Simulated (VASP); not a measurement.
Here is a VASP 6.6.1 calculation.

POSCAR

```
ZnF2
1.0
    4.7033622534      0.0000000000      0.0000000000
    0.0000000000      9.4067245069      0.0000000000
    0.0000000000      0.0000000000      6.2535764996
Zn F
8 16
Direct
   -0.0055738849      0.0116735639     -0.0098099064
    0.5437431485      0.2440227731      0.2714216417
    0.0109715130     -0.0095205297      0.5064688983
    0.4377079394      0.2445644069      0.7610072413
   -0.0066660823      0.5207525740      0.0212000285
    0.5080320994      0.7563966602      0.2377951241
   -0.0374619242      0.5025236996      0.4935417357
    0.4998169125      0.7396723477      0.7310354323
    0.3239082847      0.1444112665      0.0140746659
    0.1852496051      0.3773858794      0.2563194038
    0.7107460195      0.3521099186     -0.0187428746
    0.8107302382      0.0883450982      0.2507114129
    0.3092396294      0.1284691605      0.5084044307
    0.1985811319      0.4172154715      0.7388642324
    0.6798153805      0.3466184215      0.5293968980
    0.7895473068      0.0951720229      0.7333166869
    0.2948675703      0.6620176870     -0.0038093401
    0.2300305487      0.9060744783      0.2412334766
    0.7422753792      0.8475502811     -0.0144109535
    0.8311167181      0.6084342106      0.2540450253
    0.3164119453      0.6356401738      0.4686463818
    0.2179615230      0.9062168233      0.7472994054
    0.7344886092      0.8357249109      0.5058737189
    0.7951369251      0.6139066788      0.7452094014
```

Contents of INCAR.step1:

```
SYSTEM = ZnF2
ALGO     = Normal         ! electronic algorithm
EDIFF    = 1E-5           ! SCF threshold, eV
ENCUT    = 580            ! plane-wave cutoff, eV
GGA      = PE             ! functional
GGA_COMPAT= .False.      
ISMEAR   = -1             ! smearing method
LASPH    = .True.         ! aspherical terms in the spheres
LCHARG   = .False.        ! write CHGCAR
LREAL    = .False.        ! projectors in reciprocal space
LWAVE    = .True.         ! write WAVECAR
NBANDS   = 122            ! bands
NELM     = 120            ! most SCF steps
PREC     = Accurate       ! precision mode
SIGMA    = 0.086          ! smearing width, eV
```

File INCAR.step2:

```
SYSTEM = ZnF2
ALGO     = Normal         ! electronic algorithm
EDIFF    = 1E-6           ! SCF threshold, eV
ENCUT    = 580            ! plane-wave cutoff, eV
GGA_COMPAT= .False.      
ISIF     = 2              ! what is computed and relaxed
ISMEAR   = -1             ! smearing method
ISTART   = 1            
LASPH    = .True.         ! aspherical terms in the spheres
LCHARG   = .False.        ! write CHGCAR
LMIXTAU  = .True.       
LREAL    = .False.        ! projectors in reciprocal space
LWAVE    = .False.        ! write WAVECAR
METAGGA  = R2SCAN         ! meta-GGA
NBANDS   = 122            ! bands
NELM     = 120            ! most SCF steps
PREC     = Accurate       ! precision mode
SIGMA    = 0.086          ! smearing width, eV
```

File KPOINTS:

```
k-points
0
Gamma
  4 2 2
  0 0 0
```

Potentials or basis: VASP PAW PBE potentials, release 64 (Zn, F).

Run with:

```sh
$ cat potpaw_PBE.64/Zn/POTCAR potpaw_PBE.64/F/POTCAR > POTCAR
$ cp INCAR.step1 INCAR
$ mpirun -np 1 vasp_std > vasp.out
$ cp INCAR.step2 INCAR
$ mpirun -np 1 vasp_std > vasp.out
```

(1) Predict the largest force.

(2) What does it give for the band gap on the k mesh?

(3) Estimate the pressure.

Answers

(1) 2.996 eV/Å.

(2) 3.91 eV.

(3) 1.2 GPa.

Caveat: the k points lie up to 0.50 Å⁻¹ apart; the PAW data sets were made with another functional, which shifts forces and pressure a little.

The r2SCAN single point behind this (24 atoms in its input) needed 34 min on one MPI rank of AMD EPYC 9R45 (Zen 5). The host was shared, so the time is rough.
